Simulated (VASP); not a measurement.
## Sn3Se2S: single point with PBE

Sn3Se2S:

```xyz
12
Lattice="4.2223 0.0000 0.0000 0.0221 8.8233 0.0000 0.0039 0.5935 9.0015" Properties=species:S:1:pos:R:3 pbc="T T T"
Sn    3.1932    4.3818    1.9257
Sn    3.2027    7.3810    4.8414
Sn    3.1797    1.7292    7.9012
Sn    1.0667    2.2247    4.3914
Sn    1.0742    5.2769    7.2580
Sn    1.0744    7.8829    1.2842
Se    3.1774    6.5729    8.6934
Se    3.1580    0.3278    2.7494
Se    1.0797    8.8832    6.0849
Se    1.0533    2.6662    0.1094
S     3.1678    3.3060    5.8176
S     1.0631    5.8685    2.9522
```

| Quantity | Value |
| --- | --- |
| Program | VASP 6.6.1 |
| Task | single point |
| Functional | PBE |
| Potentials or basis | VASP PAW PBE potentials, release 64 (Sn_d, Se, S) |
| Cutoff | 500 eV |
| k mesh | 4 × 2 × 2 |
| Occupations | gaussian, width 0.1 eV |
| Spin | no spin polarisation |

```
Pressure               : 0.0 GPa
Largest force          : 0.025 eV/Å
Band gap on the k mesh : 0.61 eV (least direct gap 0.67 eV)
```

Forces in eV/Å, atoms in the order of the input:
```
Sn  -0.010 -0.014  0.008
Sn  -0.007 -0.012 -0.004
Sn  -0.008 -0.017 -0.016
Sn  -0.001  0.006 -0.011
Sn  -0.003  0.003 -0.024
Sn   0.000 -0.017 -0.008
Se   0.005  0.023  0.001
Se   0.003  0.014  0.013
Se  -0.002 -0.004  0.012
Se   0.012  0.006  0.022
S    0.001  0.007  0.009
S    0.011  0.004 -0.001
```

Stress tensor (GPa, compression positive):
```
 0.03  0.00  0.01
 0.00  0.02  0.01
 0.01  0.01 -0.07
```

Levels at points of the mesh, in eV from the valence-band top:
| k point | band 58 | band 59 | band 60 | band 61 | band 62 | band 63 |
| --- | --- | --- | --- | --- | --- | --- |
| (0.00, 0.00, 0.00) | -0.37 | -0.18 | 0.00 | 1.46 | 1.54 | 1.68 |
| (0.50, 0.00, 0.00) | -1.20 | -0.39 | -0.37 | 1.30 | 1.34 | 2.12 |
| (0.00, 0.50, 0.00) | -0.48 | -0.35 | -0.07 | 1.45 | 1.54 | 2.06 |
| (0.50, 0.50, 0.00) | -1.05 | -0.97 | -0.83 | 1.82 | 1.92 | 2.01 |
| (0.00, 0.00, 0.50) | -0.57 | -0.41 | -0.03 | 1.43 | 1.56 | 2.04 |
| (0.50, 0.00, 0.50) | -1.00 | -0.96 | -0.80 | 1.87 | 2.00 | 2.05 |
| (0.00, 0.50, 0.50) | -0.47 | -0.33 | -0.05 | 0.61 | 1.08 | 1.20 |
| (0.50, 0.50, 0.50) | -1.59 | -0.70 | -0.68 | 1.55 | 1.57 | 2.50 |

It took 6.1 min on 1 thread of Oxide Virtual Turin-like Processor, on a shared host, peak memory 0.43 GiB.

Caveat: semilocal functionals underestimate gaps, and a narrow one can read as zero; spin-orbit coupling is left out, which moves the levels of the heavy elements. A k mesh can miss the band edges.
